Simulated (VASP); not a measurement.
# BN: relaxation of the atoms with PBE+D3(BJ)

System: BN, a sheet with vacuum.

```xyz
8
Lattice="2.5065 0.0000 0.0000 -1.2533 2.1707 0.0000 0.0000 0.0000 27.2356" Properties=species:S:1:pos:R:3 pbc="T T T"
B     0.0000    1.4471    1.6545
B     0.0000    1.4471    8.2723
B     1.2533    0.7236    4.9634
B     1.2533    0.7236   11.5812
N     1.2533    0.7236    1.6545
N     1.2533    0.7236    8.2723
N     0.0000    1.4471    4.9634
N     0.0000    1.4471   11.5812
```

```json
{"Program": "VASP 6.6.1", "Task": "relaxation of the atoms", "Functional": "PBE", "Dispersion": "D3(BJ)", "Potentials or basis": "VASP PAW PBE potentials, release 64 (B, N)", "Cutoff": "520 eV", "k mesh": "12 × 12 × 1", "Occupations": "gaussian, width 0.01 eV", "Spin": "no spin polarisation", "Dipole correction": "no", "Further INCAR settings": "ALGO = Normal; EDIFF = 1e-07; NELMDL = -8; IBRION = 2; EDIFFG = -0.001; NSW = 80"}
```

- Energy gained by relaxing: 0.0 meV/atom
- Ionic steps: 30
- Band gap on the k mesh: 4.32 eV (least direct gap 4.67 eV)
- Dispersion energy per atom: -0.123 eV

Step by step:
| step | energy change (eV) | largest force (eV/Å) | pressure (GPa) |
| --- | --- | --- | --- |
| 1 | 0.0000 | 0.0291 | 0.13 |
| 2 | 0.0000 | 0.0138 | 0.13 |
| 3 | 0.0000 | 0.0051 | 0.13 |
| 4 | -0.0001 | 0.0048 | 0.13 |
| 5 | -0.0001 | 0.0047 | 0.13 |
| 6 | -0.0001 | 0.0043 | 0.13 |
| 7 | -0.0001 | 0.0054 | 0.13 |
| 8 | -0.0002 | 0.0123 | 0.13 |
| 9 | -0.0002 | 0.0074 | 0.12 |
| 10 | -0.0002 | 0.0054 | 0.12 |
| 11 | -0.0002 | 0.0027 | 0.12 |
| 12 | -0.0002 | 0.0024 | 0.12 |
| 13 | -0.0002 | 0.0024 | 0.12 |
| 14 | -0.0002 | 0.0024 | 0.12 |
| 15 | -0.0002 | 0.0033 | 0.12 |
| 16 | -0.0002 | 0.0061 | 0.12 |
| 17 | -0.0002 | 0.0114 | 0.12 |
| 18 | -0.0002 | 0.0221 | 0.12 |
| 19 | -0.0002 | 0.0157 | 0.12 |
| 20 | -0.0002 | 0.0157 | 0.12 |
| 21 | -0.0002 | 0.0156 | 0.12 |
| 22 | -0.0002 | 0.0155 | 0.12 |
| 23 | -0.0002 | 0.0152 | 0.12 |
| 24 | -0.0002 | 0.0148 | 0.12 |
| 25 | -0.0002 | 0.0138 | 0.12 |
| 26 | -0.0002 | 0.0118 | 0.12 |
| 27 | -0.0003 | 0.0073 | 0.12 |
| 28 | -0.0003 | 0.0026 | 0.11 |
| 29 | -0.0003 | 0.0024 | 0.11 |
| 30 | -0.0003 | 0.0010 | 0.11 |

Final structure:
```xyz
8
Lattice="2.5065 0.0000 0.0000 -1.2533 2.1707 0.0000 0.0000 0.0000 27.2356" Properties=species:S:1:pos:R:3 pbc="T T T"
B     0.0000    1.4471    1.6239
B     0.0000    1.4471    8.2776
B     1.2533    0.7236    4.9580
B     1.2533    0.7236   11.6117
N     1.2533    0.7236    1.6222
N     1.2533    0.7236    8.2778
N     0.0000    1.4471    4.9579
N     0.0000    1.4471   11.6134
```

Levels at points of the mesh, in eV from the valence-band top:
| k point | band 14 | band 15 | band 16 | band 17 | band 18 | band 19 |
| --- | --- | --- | --- | --- | --- | --- |
| (0.00, 0.00, 0.00) | -1.31 | -1.31 | -1.31 | 4.91 | 5.08 | 5.90 |
| (0.50, 0.00, 0.00) | -1.06 | -0.75 | -0.53 | 4.32 | 4.57 | 4.99 |

Run time: 27 min on 1 thread of Intel Xeon 8259CL, with other jobs on the host, peak memory 0.3 GiB.
